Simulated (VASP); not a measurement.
Wanted: the native input for a VASP 6.6.1 run.

```yaml
Task: single point
Functional: PBEsol
Potentials_or_basis: VASP PAW PBE potentials, release 64 (Mg, Se)
Cutoff: 600 eV
k_mesh: 6 × 4 × 6
Occupations: gaussian, width 0.02 eV
Spin: no spin polarisation
Dipole_correction: no
Further_INCAR_settings: ALGO = Normal; EDIFF = 1e-06; NBANDS = 16
```

The structure of MgSe (b) lies in POSCAR:

```
MgSe
1.0
    4.1986978049      0.0000000000      0.0000000000
    0.0000000000      5.9378553800      0.0000000000
    0.0000000000      0.0000000000      4.1986978049
Mg Se
2 2
Direct
    0.0000000000      0.0000000000      0.0000000000
    0.5000000000      0.5000000000      0.5000000000
    0.0000000000      0.2500000000      0.5000000000
    0.5000000000      0.7500000000      0.0000000000
```

One way to write it, as run:

INCAR

```
SYSTEM = MgSe
PREC = Accurate
ENCUT = 600
EDIFF = 1E-6
ISMEAR = 0
SIGMA = 0.02
LREAL = .False.
LASPH = .True.
NELM = 120
ALGO = Normal
ISIF = 2
LWAVE = .False.
LCHARG = .True.
GGA = PS
LELF = .True.
LVHAR = .True.
NBANDS = 16
GGA_COMPAT = .False.
```

KPOINTS

```
Automatic mesh
0
Gamma
  6 4 6
  0 0 0
```

Potentials or basis: VASP PAW PBE potentials, release 64 (Mg, Se).

Run with:

```console
$ cat potpaw_PBE.64/Mg/POTCAR potpaw_PBE.64/Se/POTCAR > POTCAR
$ mpirun -np 1 vasp_std > vasp.out
```

Results of the run:

```json
{
 "Pressure": "0.0 GPa",
 "Band gap on the k mesh": "2.52 eV"
}
```

Caveat: the PAW data sets were made with another functional, which shifts forces and pressure a little.

It took 86 s on 1 thread of Intel Xeon 8259CL (shared host), peak memory 0.26 GiB.
